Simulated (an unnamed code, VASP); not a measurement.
## One calculation of SnSe2, two programs

Contents of INCAR:

```
ALGO = Normal ; EDIFF = 1E-7
ENCUT = 520 ; GGA = CA
ISIF = 2 ; ISMEAR = 0
LASPH = True ; LCHARG = False
LREAL = False ; LWAVE = False
NBANDS = 20 ; NELM = 100
PREC = Accurate ; SIGMA = 0.05
```

File KPOINTS:

```
k-points
0
Gamma
  9 9 6
```

File POSCAR:

```
SnSe2
1.0
    3.8109987816      0.0000000000      0.0000000000
   -1.9054993908      3.0528901267      0.0000000000
    0.0000000000      0.0000000000      6.1370000000
Sn Se
1 2
Direct
    0.0000000000      0.0000000000      0.0000000000
    0.3333333333      0.6666666667      0.2500000000
    0.6666666667      0.3333333333      0.7500000000
```

Input for the unnamed code:

```yaml
crystal:
  lattice:
    - [3.8109987816, 0.0, 0.0]
    - [-1.9054993908, 3.0528901267, 0.0]
    - [0.0, 0.0, 6.137]
  atoms:
    - { symbol: Sn, position: [0.0, 0.0, 0.0] }
    - { symbol: Se, position: [0.3333333333, 0.6666666667, 0.25] }
    - { symbol: Se, position: [0.6666666667, 0.3333333333, 0.75] }
basis:
  ecutwfc: 420
kpoints:
  mp_grid: { grid: [9, 9, 6] }
hamiltonian:
  xc: lda
scf:
  occupations: { method: gaussian, width: 0.05 }
output:
  forces: true
  stress: true
  eigenvalues: true
```

Change from the starting cell: strain -0.0750 x Voigt [0, 1, 0, 0, 0, 0], atoms carried along.

Alike in both runs: task single point; functional LDA; k mesh 9 × 9 × 6; occupations gaussian, width 0.05 eV; no spin polarisation.

|  | VASP | unnamed code |
| --- | --- | --- |
| version | VASP 6.6.1 | unnamed code |
| potentials or method | VASP PAW LDA potentials, release 64 (Sn_d, Se) | scalar-relativistic, plane waves, PAW |
| plane-wave cutoff (eV) | 520 | 420 |
| valence electrons in the cell | 26 | 46 |

```tsv
	VASP	unnamed code	unnamed code less VASP
gap on the k mesh at the Fermi level (eV)	0.20	0.18	-0.013
least direct gap on the mesh (eV)	1.18	1.17	-0.015
pressure (GPa)	7.9	7.6	-0.27
traceless stress, the component that is largest in VASP (GPa)	4.19	4.17	-0.016
rms of the force components (eV/Å)	0.514	0.495	-0.0188
```

LDA's correlation is that of Perdew and Zunger in VASP and of Perdew and Wang (1992) in the unnamed code. Atom by atom the forces differ by 0.019 eV/Å (rms over components). VASP's potentials hold 26 valence electrons a cell and the unnamed code's 46, so a difference there can come from the potentials and not from the codes.
